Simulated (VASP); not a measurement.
Runs of VASP 6.6.1 on TaC. The structure is that of space group Fm-3m (No. 225), or close to it. The cells are those of the table. 

```csv
task,level,potentials or basis,cell,k mesh,smearing,gap on the mesh (eV),pressure (GPa)
single point,PBEsol,"VASP PAW PBE potentials, release 64 (Ta_pv, C)","a = 3.123 Å, angles 60.0°, 2 atoms",10 × 10 × 10,fermi-dirac 0.05 eV,none,6.4
single point,LDA,"VASP PAW LDA potentials, release 64 (Ta_pv, C)","a = 3.080 Å, angles 60.0°, 2 atoms",10 × 10 × 10,fermi-dirac 0.05 eV,none,17.6
single point,PBE,"VASP PAW PBE potentials, release 64 (Ta_pv, C)","a = 3.144 Å, angles 60.0°, 2 atoms",6 × 6 × 6,fermi-dirac 0.04 eV,none,7.2
relaxation of cell and atoms,BLYP+D3(BJ),"VASP PAW PBE potentials, release 64 (Ta_pv, C)","relaxed from a = 3.144 Å, angles 60.0°, 2 atoms",10 × 10 × 10,fermi-dirac 0.05 eV,none,0.0
single point,LDA,"VASP PAW LDA potentials, release 64 (Ta_pv, C)","a = 3.165 Å, angles 60.0°, 2 atoms",10 × 10 × 10,fermi-dirac 0.05 eV,none,(a)
single point,PBE,"VASP PAW PBE potentials, release 64 (Ta_pv, C)","a = 3.144 Å, angles 60.0°, 2 atoms",10 × 10 × 10,gaussian 0.023 eV,none,7.2
single point,LDA,"VASP PAW LDA potentials, release 64 (Ta_pv, C)","a = 3.101 Å, angles 60.0°, 2 atoms",10 × 10 × 10,fermi-dirac 0.05 eV,none,8.9
single point,LDA,"VASP PAW LDA potentials, release 64 (Ta_pv, C)","a = 3.123 Å, angles 60.0°, 2 atoms",10 × 10 × 10,fermi-dirac 0.05 eV,none,(b)
```

Alike in all rows: no spin polarisation; cutoff (eV) 600.

**Question.** Estimate the missing entries.

**Answer.** (a) -12.3; (b) 1.1.

Caveats: some runs use coarse meshes; spin-orbit coupling is left out, which moves the levels of the heavy elements; the PAW data sets were made with another functional, which shifts forces and pressure a little (some runs); pairwise dispersion overbinds metals, which lowers pressure and volume (some runs).

A k mesh can miss the band edges, and the runs leave out spin-orbit coupling on Ta.

A gap of «none» marks levels without a gap at the run's occupations.

Wall time of the runs with 2 atoms in the input: PBE single point (2 runs), 9 to 18 s each; LDA single point (4 runs), 14 to 22 s each; PBEsol single point, 25 s; BLYP+D3(BJ) cell relaxation, 51 s. They ran on one MPI rank of Intel Xeon 6975P-C or Intel Xeon Platinum 8488C (Sapphire Rapids). Launch command: `mpirun -np 1 vasp_std > vasp.out`. This isn't a like-for-like benchmark. The hosts were shared with other jobs, which can slow a run.
